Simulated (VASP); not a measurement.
Fe:

```xyz
1
Lattice="2.3343 0.0000 0.0000 0.0000 2.3343 0.0000 0.0000 0.0000 2.3343" Properties=species:S:1:pos:R:3 pbc="T T T"
Fe    0.0000    0.0000    0.0000
```

| Quantity | Value |
| --- | --- |
| Program | VASP 6.6.1 |
| Task | relaxation of cell and atoms |
| Functional | RPBE |
| Potentials or basis | VASP PAW PBE potentials, release 64 (Fe) |
| Cutoff | 600 eV |
| k mesh | 13 × 13 × 13 |
| Occupations | fermi-dirac, width 0.1 eV |
| Spin | no spin polarisation |

At the start: pressure -10.5 GPa; volume 12.72 Å³/atom.

Q: How do energy, volume and symmetry change on relaxing?

A: Over 3 steps the energy falls by 27.6 meV/atom and the volume is 11.93 Å³/atom (-6.2 %); space group Pm-3m (No. 221, to 0.05 Å).

The path:
```tsv
step	energy change (eV)	largest force (eV/Å)	pressure (GPa)	volume (Å³)
1	0.0000	0.0000	-10.48	12.72
2	-0.0023	0.0000	12.67	11.25
3	-0.0276	0.0000	-0.09	11.93
```

Final structure:
```cif
data_structure
_symmetry_space_group_name_H-M 'P 1'
_symmetry_Int_Tables_number 1
_cell_length_a 2.2851
_cell_length_b 2.2851
_cell_length_c 2.2851
_cell_angle_alpha 90.000
_cell_angle_beta 90.000
_cell_angle_gamma 90.000
_cell_volume 11.93
loop_
_atom_site_label
_atom_site_type_symbol
_atom_site_fract_x
_atom_site_fract_y
_atom_site_fract_z
_atom_site_occupancy
Fe1 Fe 0.00000 0.00000 0.00000 1
```

Caveat: the PAW data sets were made with another functional, which shifts forces and pressure a little; the run has no spin polarisation.

Run time: the RPBE cell relaxation behind this took 12 s on one MPI rank of Intel Xeon Platinum 8488C (Sapphire Rapids). Command: `mpirun -np 1 vasp_std > vasp.out`. The host was shared with other jobs, which can slow a run.
